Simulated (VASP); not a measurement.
# Sn8O7 (a cell with a defect) in VASP: relaxation of the atoms with PBE+D3(BJ)

Aim: the relaxation of the atoms of Sn8O7 (a cell with a defect) with PBE+D3(BJ).

Everything below comes from runs of VASP 6.6.1. Logs are shortened: lines on timing, memory, paths and dates and some standing lists are left out, and cuts for length are marked.

**1. The cell of the first run**

The cell holds a defect, 15 atoms: a = 7.217 Å, b = 7.217 Å, c = 7.217 Å, α = 97.49°, β = 115.78°, γ = 115.78°.

**2. Relaxation of the atoms, PBE+D3(BJ) (atoms taken out)**

INCAR reads:

```
ALGO = Normal ; EDIFF = 1E-7
EDIFFG = -0.025 ; ENCUT = 520
GGA = PE ; GGA_COMPAT = F
IBRION = 2 ; ISIF = 2
ISMEAR = 0 ; IVDW = 12
KPAR = 4 ; LASPH = T
LCHARG = F ; LREAL = F
LWAVE = F ; NELM = 120
NELMIN = 4 ; NSW = 65
PREC = Accurate ; SIGMA = 0.1
```

KPOINTS reads:

```
k-points
0
Gamma
  5 5 5
```

POSCAR reads:

```
Sn8O7
1.0
    3.8365550869      3.8365550869     -4.7594503381
   -3.8365550869      3.8365550869      4.7594503381
    3.8365550869     -3.8365550869      4.7594503381
Sn O
8 7
Direct
    0.2500000000      0.1217339972      0.3717339972
    0.2500000000      0.6217339972      0.8717339972
    0.7500000000      0.6217339972      0.3717339972
    0.7500000000      0.1217339972      0.8717339972
    0.2500000000      0.6282660028      0.3782660028
    0.2500000000      0.1282660028      0.8782660028
    0.7500000000      0.1282660028      0.3782660028
    0.7500000000      0.6282660028      0.8782660028
    0.0000000000      0.5000000000      0.5000000000
    0.5000000000      0.5000000000      0.0000000000
    0.5000000000      0.0000000000      0.5000000000
    0.5000000000      0.2500000000      0.2500000000
    0.5000000000      0.7500000000      0.7500000000
    0.0000000000      0.7500000000      0.2500000000
    0.0000000000      0.2500000000      0.7500000000
```

Potentials or basis: VASP PAW PBE potentials, release 64 (Sn_d, O).

Command:

```bash
> cat potpaw_PBE.64/Sn_d/POTCAR potpaw_PBE.64/O/POTCAR > POTCAR
> mpirun -np 4 vasp_std > vasp.out
```

OUTCAR:

```text
EDIFF = 1E-7
   EDIFFG = -0.025
   ENCUT = 520
   GGA = PE
   IBRION = 2
   ISIF = 2
   ISMEAR = 0
   IVDW = 12
   LASPH = T
   LREAL = F
   NELM = 120
   NELMIN = 4
   NSW = 65
   PREC = Accurate
 IVDW          = 12

 ion  position               nearest neighbor table
   1  0.250  0.122  0.372-  11 2.24  12 2.24  14 2.24   5 3.57   6 3.57   7 3.57   8 3.57   5 3.65
                             6 3.65   7 3.65   8 3.65
   2  0.250  0.622  0.872-   9 2.24  10 2.24  13 2.24  15 2.24   6 3.57   8 3.57   5 3.57   7 3.57
                             5 3.65   7 3.65   6 3.65   8 3.65
   3  0.750  0.622  0.372-   9 2.24  10 2.24  12 2.24  14 2.24   7 3.57   8 3.57   5 3.57   6 3.57
                             8 3.65   6 3.65   5 3.65   7 3.65
   4  0.750  0.122  0.872-  11 2.24  13 2.24  15 2.24   6 3.57   7 3.57   8 3.57   5 3.57   8 3.65
                             7 3.65   5 3.65   6 3.65
   5  0.250  0.628  0.378-   9 2.24  11 2.24  13 2.24  14 2.24   2 3.57   4 3.57   1 3.57   3 3.57
                             2 3.65   1 3.65   3 3.65   4 3.65
   6  0.250  0.128  0.878-  10 2.24  12 2.24  15 2.24   1 3.57   2 3.57   3 3.57   4 3.57   1 3.65
                             2 3.65   4 3.65   3 3.65
   7  0.750  0.128  0.378-   9 2.24  11 2.24  12 2.24  15 2.24   3 3.57   4 3.57   2 3.57   1 3.57
                             4 3.65   3 3.65   1 3.65   2 3.65
   8  0.750  0.628  0.878-  10 2.24  13 2.24  14 2.24   1 3.57   3 3.57   4 3.57   2 3.57   3 3.65
                             4 3.65   2 3.65   1 3.65
   9  0.000  0.500  0.500-   2 2.24   3 2.24   5 2.24   7 2.24
  10  0.500  0.500  0.000-   2 2.24   3 2.24   6 2.24   8 2.24
  11  0.500  0.000  0.500-   1 2.24   4 2.24   5 2.24   7 2.24
  12  0.500  0.250  0.250-   1 2.24   3 2.24   6 2.24   7 2.24
  13  0.500  0.750  0.750-   2 2.24   4 2.24   5 2.24   8 2.24
  14  0.000  0.750  0.250-   1 2.24   3 2.24   5 2.24   8 2.24
  15  0.000  0.250  0.750-   2 2.24   4 2.24   6 2.24   7 2.24

  LATTYP: Found a body centered tetragonal cell.
 ALAT       =     7.6731101738
 C/A-ratio  =     1.2405531083

  Lattice vectors:

 A1 = (   3.8365550869,  -3.8365550869,  -4.7594503381)
 A2 = (  -3.8365550869,   3.8365550869,  -4.7594503381)
 A3 = (   3.8365550869,   3.8365550869,   4.7594503381)

Analysis of symmetry for initial positions (statically):
=====================================================================
 Subroutine PRICEL returns:
 Original cell was already a primitive cell.

 Routine SETGRP: Setting up the symmetry group for a
 body centered tetragonal supercell.

 Subroutine GETGRP returns: Found  8 space group operations
 (whereof  8 operations were pure point group operations)
 out of a pool of 16 trial point group operations.

The static configuration has the point symmetry D_2d.

Analysis of symmetry for dynamics (positions and initial velocities):
=====================================================================
 Subroutine PRICEL returns:
 Original cell was already a primitive cell.

[... 131 lines left out ...]
   NFREE  =      1    steps in history (QN), initial steepest desc. (CG)
   ISIF   =      2    stress and relaxation
   ISYM   =      2    0-nonsym 1-usesym 2-fastsym
   POTIM  = 0.5000    time-step for ionic-motion
   TEBEG  =    0.0;   TEEND  =   0.0 temperature during run
   PSTRESS=    0.0 pullay stress
   NELECT =     154.0000    total number of electrons
   NUPDOWN=      -1.0000    fix difference up-down
   EMIN   =  10.00;   EMAX   =-10.00  energy-range for DOS
   EFERMI =   0.00;   METHOD = LEGACY
   ISMEAR =     0;   SIGMA  =   0.10  broadening in eV -4-tet -1-fermi 0-gaus
   EFERMI_NEDOS =   21; number of points for ismear=-14 and -15
   IALGO  =     38    algorithm
   IMIX   =      4    mixing-type and parameters
     AMIX     =   0.40;   BMIX     =  1.00
     AMIX_MAG =   1.60;   BMIX_MAG =  1.00
  volume/ion in A,a.u.               =      18.68       126.07
  Fermi-wavevector in a.u.,A,eV,Ry     =   1.340958  2.534043 24.465567  1.798168
  Thomas-Fermi vector in A             =   2.469230
   LORBIT       =      0    0 simple, 1 ext, 2 COOP (PROOUT), +10 PAW based schemes
   GGA     = PE    functional components
   LHFCALC =     F    Hartree Fock is set to
   AEXX    =    0.0000 exact exchange contribution
   IVDW    =    12    specifies the selected vdW correction
   LEPSILON=     F    determine dielectric tensor
   LRPA    =     F    only Hartree local field effects (RPA)
 conjugate gradient relaxation of ions
 non-spin polarized calculation
 Gauss-broadening in eV      SIGMA  =   0.10
  energy-cutoff  :      520.00
  volume of cell :      280.22
 maximum number of plane-waves:      7573
 NGX is ok and might be reduce to    54

--------------------------------------- Ionic step        1  -------------------------------------------

 number of electron     153.9999971 magnetization

 Free energy of the ion-electron system (eV)
  ---------------------------------------------------
  ext. energy  EPLUGINS =         0.00000000
  ---------------------------------------------------
  free energy    TOTEN  =       -82.06928693 eV

  energy without entropy =      -82.06487058  energy(sigma->0) =      -82.06707876

------------------------ aborting loop because EDIFF is reached ----------------------------------------

 Edisp (eV)   -3.57110

 E8    (eV) :    -1.5676
[... 144 lines left out ...]
  FREE ENERGIE OF THE ION-ELECTRON SYSTEM (eV)
  ---------------------------------------------------
  free  energy   TOTEN  =       -85.6541446312 eV

  energy  without entropy=      -85.6499475094  energy(sigma->0) =      -85.65204607

[... ionic steps 4 to 8 ...]

--------------------------------------- Ionic step        9  -------------------------------------------

 number of electron     154.0000015 magnetization

------------------------ aborting loop because EDIFF is reached ----------------------------------------
[... 101 lines left out ...]
--------------------------------------- Ionic step       11  -------------------------------------------

 number of electron     154.0000019 magnetization

 Free energy of the ion-electron system (eV)
  ---------------------------------------------------
  ext. energy  EPLUGINS =         0.00000000
  ---------------------------------------------------
  free energy    TOTEN  =       -82.09289836 eV

  energy without entropy =      -82.08860136  energy(sigma->0) =      -82.09074986

 E-fermi :   7.3194     XC(G=0): -10.1609

 val. band max:        7.0991435217   @ k =  -0.4000  -0.4000   0.2000
 cond. band min:       7.3524744789   @ k =   0.0000   0.2000  -0.0000
 fundamental gap:      0.2533309572
 Fermi energy:         7.3193627562

 k-point     1 :       0.0000    0.0000    0.0000
  band No.  band energies     occupation
      1     -15.0138      2.00000
      2     -15.0020      2.00000
      3     -14.9367      2.00000
      4     -14.9367      2.00000
      5     -14.9362      2.00000
      6     -14.9084      2.00000
[... 1645 lines left out ...]
     88      10.7116      0.00000
     89      11.3061      0.00000
 [bands above 89 left out]

------------------------ aborting loop because EDIFF is reached ----------------------------------------

 Edisp (eV)   -3.57236

 E8    (eV) :    -1.5683
[... 38 lines left out ...]
  FREE ENERGIE OF THE ION-ELECTRON SYSTEM (eV)
  ---------------------------------------------------
  free  energy   TOTEN  =       -85.6652589960 eV

  energy  without entropy=      -85.6609620005  energy(sigma->0) =      -85.66311050

 reached required accuracy - stopping structural energy minimisation
```

Run time: 14 min. Hardware: 4 MPI ranks of Intel Xeon 6975P-C (Granite Rapids), shared host; peak memory 0.64 GiB.

Results:

| Item | Value |
| --- | --- |
| Free energy | -85.6653 eV |
| Energy gained by relaxing | 1.7 meV/atom |
| Ionic steps | 11 |
| Pressure after relaxing | -1.1 GPa |
| Largest force after relaxing | 0.020 eV/Å |
| Band gap on the k mesh | zero (bands 77 and 78 overlap by 0.73 eV) |
| Dispersion energy per atom | -0.238 eV |

Forces on the atoms (eV/Å):
```
Sn  -0.001  0.000  0.000
Sn   0.020  0.000 -0.001
Sn  -0.020  0.000 -0.001
Sn   0.001  0.000  0.000
Sn   0.000  0.020  0.001
Sn   0.000 -0.001  0.000
Sn   0.000 -0.020  0.001
Sn   0.000  0.001  0.000
O    0.000  0.000  0.000
O    0.000  0.000  0.001
O    0.000  0.000 -0.001
O    0.004  0.004  0.000
O   -0.004 -0.004  0.000
O    0.004 -0.004  0.000
O   -0.004  0.004  0.000
```

Stress tensor (GPa, compression positive):
```
-1.32  0.00  0.00
 0.00 -1.32  0.00
 0.00  0.00 -0.75
```

Step by step:
```tsv
step	energy change (eV)	largest force (eV/Å)	pressure (GPa)
1	0.0000	0.2630	-0.24
2	-0.0131	0.0647	-0.82
3	-0.0138	0.0553	-0.98
4	-0.0151	0.0498	-0.99
5	-0.0183	0.0563	-1.01
6	-0.0214	0.0806	-1.04
7	-0.0228	0.0591	-1.07
8	-0.0242	0.0374	-1.14
9	-0.0242	0.0341	-1.15
10	-0.0246	0.0279	-1.14
11	-0.0249	0.0195	-1.13
```

Final structure:
```
CELL_PARAMETERS angstrom
3.83656 3.83656 -4.75945
-3.83656 3.83656 4.75945
3.83656 -3.83656 4.75945
ATOMIC_POSITIONS crystal
Sn 0.24603 0.12549 0.37152
Sn 0.25383 0.62074 0.87457
Sn 0.74617 0.62074 0.36691
Sn 0.75397 0.12549 0.87946
Sn 0.25383 0.63309 0.37926
Sn 0.24603 0.12054 0.87451
Sn 0.74617 0.12543 0.37926
Sn 0.75397 0.62848 0.87451
O 0.00000 0.50000 0.50000
O 0.50000 0.49370 0.99370
O 0.50000 0.00630 0.50630
O 0.49464 0.24732 0.24732
O 0.50536 0.75268 0.75268
O 0.00000 0.75268 0.24732
O 0.00000 0.24732 0.75268
```

Levels at points of the mesh, in eV from the Fermi level:
| k point | band 75 | band 76 | band 77 | band 78 | band 79 | band 80 |
| --- | --- | --- | --- | --- | --- | --- |
| (0.00, 0.00, 0.00) | -2.18 | -1.67 | -0.67 | -0.52 | 0.59 | 1.11 |

Caveat: the cell differs from its parent crystal (atoms taken out); spin-orbit coupling is left out, which moves the levels of the heavy elements.

The gap in the log of VASP goes by the Fermi energy; the results here count the filled bands.